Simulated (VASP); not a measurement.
Here is a VASP 6.6.1 calculation.

The input INCAR:

```
PREC     = Accurate       # precision mode
ENCUT    = 520            # plane-wave cutoff, eV
EDIFF    = 1E-6           # SCF threshold, eV
ISMEAR   = 0              # smearing method
SIGMA    = 0.1            # smearing width, eV
LREAL    = False          # projectors in reciprocal space
LASPH    = True           # aspherical terms in the spheres
NELM     = 120            # most SCF steps
ALGO     = Normal         # electronic algorithm
ISIF     = 2              # what is computed and relaxed
LWAVE    = False          # write WAVECAR
LCHARG   = False          # write CHGCAR
LDIPOL   = True         
IDIPOL   = 3            
DIPOL    = 0.5 0.5 0.501
GGA      = PE             # functional
NBANDS   = 44             # bands
GGA_COMPAT= False        
NELMDL   = -8
```

File KPOINTS:

```
regular mesh
0
Gamma
  8 5 1
```

POSCAR

```
MgSc
1.0
    3.3627990000      0.0000000000      0.0000000000
    0.0000000000      5.3489140000      0.0000000000
    0.0000000000      0.0000000000     27.3973599790
Mg Sc
5 5
Direct
    0.5000000000      0.8054120000      0.3102488709
    0.5000000000      0.1945880000      0.4051244303
    0.5000000000      0.7628772373      0.5033421613
    0.5000000000      0.1618359926      0.5890158404
    0.5000000000      0.6732919554      0.7015498679
    0.0000000000      0.3040470000      0.3102488709
    0.0000000000      0.6959530000      0.4051244303
    0.0000000000      0.2680784168      0.4973919882
    0.0000000000      0.6588335781      0.6046662289
    0.0000000000      0.1694186937      0.6808282092
```

Potentials or basis: VASP PAW PBE potentials, release 64 (Mg, Sc_sv).

Command:

```console
$ cat potpaw_PBE.64/Mg/POTCAR potpaw_PBE.64/Sc_sv/POTCAR > POTCAR
$ mpirun -np 1 vasp_std > vasp.out
```

Task: Estimate the largest force.

Result: 0.256 eV/Å.

Task: Estimate the band gap on the k mesh.

Result: Zero (an odd number of electrons rules out a gap without spin polarisation).

Forces in eV/Å, atoms in the order of the input:
```
Mg   0.000 -0.006 -0.079
Mg   0.000  0.042 -0.253
Mg   0.000  0.010  0.011
Mg   0.000 -0.012 -0.012
Mg   0.000 -0.005 -0.004
Sc   0.000 -0.056  0.237
Sc   0.000  0.018  0.088
Sc   0.000 -0.003  0.014
Sc   0.000  0.008 -0.012
Sc   0.000  0.003  0.010
```

The PBE single point behind this (10 atoms in its input) took 12 min of wall time on one MPI rank of Intel Xeon Platinum 8488C (Sapphire Rapids). The host was shared with other jobs.
